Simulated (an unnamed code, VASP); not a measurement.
LiSb2: VASP beside the unnamed code

```
Li Sb
1.0
     0.00000    2.76432    4.72298
     0.00000   -2.76432    4.72298
     4.87136    2.76432    0.00000
Li Sb
2 4
Direct
  0.00000 0.00000 0.00000
  0.25000 0.25000 0.50000
  0.66700 0.33300 0.66600
  0.33300 0.66700 0.33400
  0.58300 0.91700 0.83400
  0.91700 0.58300 0.16600
```

Alike in both runs: task relaxation of cell and atoms; functional PBE; k mesh 4 × 4 × 4; occupations gaussian, width 0.1229 eV; no spin polarisation.

|  | VASP | unnamed code |
| --- | --- | --- |
| version | VASP 6.6.1 | unnamed code |
| potentials or method | VASP PAW PBE potentials, release 64 (Li_sv, Sb), cutoff 600 eV | PAW plane waves |
| valence electrons in the cell | 26 | 66 |

|  | VASP | unnamed code | unnamed code less VASP |
| --- | --- | --- | --- |
| gap on the k mesh at the Fermi level, each at its own relaxed structure (eV) | none | none | - |
| relaxed volume (Å³/atom) | 24.74 | 24.76 | +0.022 |
| relaxed cell length with the largest relative difference (Å) | 5.732 | 5.737 | +0.0058 |

A gap of «none» marks a metal or a gap that the smearing closes. VASP's potentials hold 26 valence electrons a cell and the unnamed code's 66, so a difference there can come from the potentials and not from the codes.

The k mesh is coarse, so the values compare programs but aren't converged. Spin-orbit coupling is off throughout. Noted on VASP's run: the cutoff is short for stress, so the pressure is rough; the volume moved by over 15 %.

Time and hardware:

|  | VASP | unnamed code |
| --- | --- | --- |
| wall time | not given | 49 s |
| run on | 1 core | 1 thread |
| processor | AMD EPYC 7R43 (Zen 3) | Arm Neoverse V1 |
| launch command | `mpirun -np 1 vasp_std > vasp.out` | `dft run input.yaml --threads 1 --pin off --max-ram 2560MiB --backend cpu --events-out ev --progress --plain --runs-dir out` |

Each run was timed once on a host shared with other jobs, which can slow it. The unnamed code's time covers its whole relaxation, of 8 steps. The unnamed code was a development build. These times show the scale of the cost.
